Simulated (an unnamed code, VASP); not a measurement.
## KLiCl2 in VASP and in the unnamed code

File POSCAR:

```
KLiCl2
1.0
    1.9059611226      1.1004071672      6.8179679529
   -1.9059611226      1.1004071672      6.8179679529
    0.0000000000     -2.2008143344      6.8179679529
Li K Cl
1 1 2
Direct
    1.0000000000      0.0000000000      0.0000000000
    0.5000000000      0.5000000000      0.5000000000
    0.2660051187      0.2660051187      0.2660051187
    0.7339948813      0.7339948813      0.7339948813
```

INCAR.step1

```
SYSTEM = KLiCl2
PREC = Accurate
ENCUT = 830
ISMEAR = 0
SIGMA = 0.01
LREAL = .FALSE.
LASPH = .TRUE.
NELM = 120
NBANDS = 21
GGA = PE
ALGO = Normal
EDIFF = 1E-5
LWAVE = .TRUE.
LCHARG = .FALSE.
GGA_COMPAT = .FALSE.
```

Contents of INCAR.step2:

```
SYSTEM = KLiCl2
PREC = Accurate
ENCUT = 830
EDIFF = 1E-6
ISMEAR = 0
SIGMA = 0.01
LREAL = .FALSE.
LASPH = .TRUE.
NELM = 120
ALGO = Normal
ISIF = 2
LWAVE = .FALSE.
LCHARG = .TRUE.
METAGGA = R2SCAN
LMIXTAU = .TRUE.
LELF = .TRUE.
LVHAR = .TRUE.
NBANDS = 21
ISTART = 1
GGA_COMPAT = .FALSE.
```

Contents of KPOINTS:

```
regular mesh
0
G
  8 8 8
  0 0 0
```

Input for the unnamed code:

```yaml
crystal:
  lattice:
    - [1.9059611226, 1.1004071672, 6.8179679529]
    - [-1.9059611226, 1.1004071672, 6.8179679529]
    - [0.0, -2.2008143344, 6.8179679529]
  atoms:
    - { symbol: Li, position: [1.0, 0.0, 0.0] }
    - { symbol: K, position: [0.5, 0.5, 0.5] }
    - { symbol: Cl, position: [0.2660051187, 0.2660051187, 0.2660051187] }
    - { symbol: Cl, position: [0.7339948813, 0.7339948813, 0.7339948813] }
kpoints:
  mp_grid: { grid: [8, 8, 8] }
  band_path:
    path:
      - [0.0, 0.0, 0.0]
      - [0.5, 0.5, 0.5]
      - [0.814422848, 0.185577152, 0.5]
      - [0.5, -0.185577152, 0.185577152]
      - [0.5, 0.0, 0.0]
      - [0.342788576, -0.342788576, 0.0]
      - [0.657211424, 0.0, 0.342788576]
      - [0.5, 0.0, 0.5]
    npoints: 1
hamiltonian:
  xc: r2scan
scf:
  occupations: { method: fixed }
  n_extra_bands: 5
output:
  forces: true
  stress: true
  eigenvalues: true
```

Change from the starting cell: biaxial_xy strain -4.2%.

Alike in both runs: task single point; functional r2SCAN; k mesh 8 × 8 × 8; no spin polarisation.

|  | VASP | unnamed code |
| --- | --- | --- |
| version | VASP 6.6.1 | unnamed code |
| potentials or method | VASP PAW PBE potentials, release 64 (Li_sv, K_sv, Cl) | plane waves, PAW |
| plane-wave cutoff (eV) | 830 | 500 |
| occupations | gaussian, width 0.01 eV | fixed |
| valence electrons in the cell | 26 | 26 |

```tsv
	VASP	unnamed code	unnamed code less VASP
gap on the k mesh at the Fermi level (eV)	6.16	6.14	-0.020
pressure (GPa)	2.2	2.4	+0.15
traceless stress, the component that is largest in VASP (GPa)	-0.52	-0.56	-0.040
rms of the force components (eV/Å)	0.014	0.000	-0.0142
```

VASP's potentials were made for PBE, not for r2SCAN. Atom by atom the forces differ by 0.014 eV/Å (rms over components).

Run times:

|  | VASP | unnamed code |
| --- | --- | --- |
| wall time | not given | 5.5 s |
| run on | 1 core | 4 threads |
| processor | Intel Xeon Platinum 8488C (Sapphire Rapids) | not recorded |
| launch command | `mpirun -np 1 vasp_std > vasp.out` | `dft run input.yaml --threads 4 --pin off --max-ram 3686MiB --backend cpu --events-out ev --progress --plain --runs-dir out` |

Each time is that of a single run on a host shared with other jobs, which can slow it. A time includes anything else that the run computed. The unnamed code was a development build.
